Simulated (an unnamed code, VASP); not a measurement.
Two plane-wave programs on Cu

The input INCAR:

```
SYSTEM = Cu
ALGO = Normal
EDIFF = 1E-7
ENCUT = 520
GGA = CA
ISIF = 2
ISMEAR = -1
ISPIN = 2
ISYM = 0
LASPH = .TRUE.
LCHARG = .FALSE.
LMAXMIX = 4
LORBIT = 11
LREAL = .FALSE.
LWAVE = .FALSE.
MAGMOM = 1
NBANDS = 16
NELM = 150
PREC = Accurate
SIGMA = 0.01
```

The input KPOINTS:

```
k-points
0
G
  1 1 1
  0 0 0
```

POSCAR

```
Cu
1.0
   14.0000000000      0.0000000000      0.0000000000
    0.0000000000     14.4000000000      0.0000000000
    0.0000000000      0.0000000000     14.8000000000
Cu
1
Direct
    0.5000000000      0.5000000000      0.5000000000
```

Input for the unnamed code:

```yaml
crystal:
  lattice:
    - [14.0, 0.0, 0.0]
    - [0.0, 14.4, 0.0]
    - [0.0, 0.0, 14.8]
  atoms:
    - { symbol: Cu, position: [0.5, 0.5, 0.5], spin: 1.0 }
  symmetry: { detect: false, time_reversal: true }
hamiltonian:
  xc: lda
  pseudopotentials:
    kind: paw
    paw:
      Cu: "pseudopotentials/Cu.paw"
basis:
  ecutwfc: 420
  fft_grid_basis: typed
kpoints:
  mp_grid: { grid: [1, 1, 1], shift: [0, 0, 0] }
magnetization:
  spin_polarized: true
scf:
  occupations: { method: fermi_dirac, width: 0.01 }
output:
  write_density: true
  write_potential: true
  elf: true
  volumetric_format: npy
```

Alike in both runs: task single point; functional LDA; k mesh 1 × 1 × 1; occupations fermi-dirac, width 0.01 eV; collinear spin.

|  | VASP | unnamed code |
| --- | --- | --- |
| version | VASP 6.6.1 | unnamed code |
| potentials or method | VASP PAW LDA potentials, release 64 (Cu), cutoff 520 eV | plane waves (420 eV) with PAW, scalar-relativistic |
| valence electrons in the cell | 11 | 19 |

```csv
,VASP,unnamed code,unnamed code less VASP
gap on the k mesh at the Fermi level (eV),0.75,0.80,+0.049
net moment per atom (μB),1.00,1.00,0.000
size of the moment on the site where the two differ most (μB),0.33,1.00,+0.674
```

LDA's correlation is that of Perdew and Zunger in VASP and of Perdew and Wang (1992) in the unnamed code. Site moments also hang on the region over which each program counts them. VASP's potentials hold 11 valence electrons a cell and the unnamed code's 19, so a difference there can come from the potentials and not from the codes. The unnamed code's warnings: xc potential rough in thin density.

How long it took:

|  | unnamed code | VASP |
| --- | --- | --- |
| wall time | 8.8 s | not given |
| run on | 4 threads | 1 core |
| processor | Intel Xeon Platinum 8488C (Sapphire Rapids) | Intel Xeon Platinum 8259CL (Skylake/Cascade Lake) |
| launch command | `dft run input.yaml --threads 4 --pin off --max-ram 8192MiB --backend cpu --events-out ev --progress --plain --runs-dir out` | `mpirun -np 1 vasp_gam > vasp.out` |

Each time is that of a single run on a host shared with other jobs, which can slow it. A time includes anything else that the run computed. The unnamed code was a development build. These times show the scale of the cost.
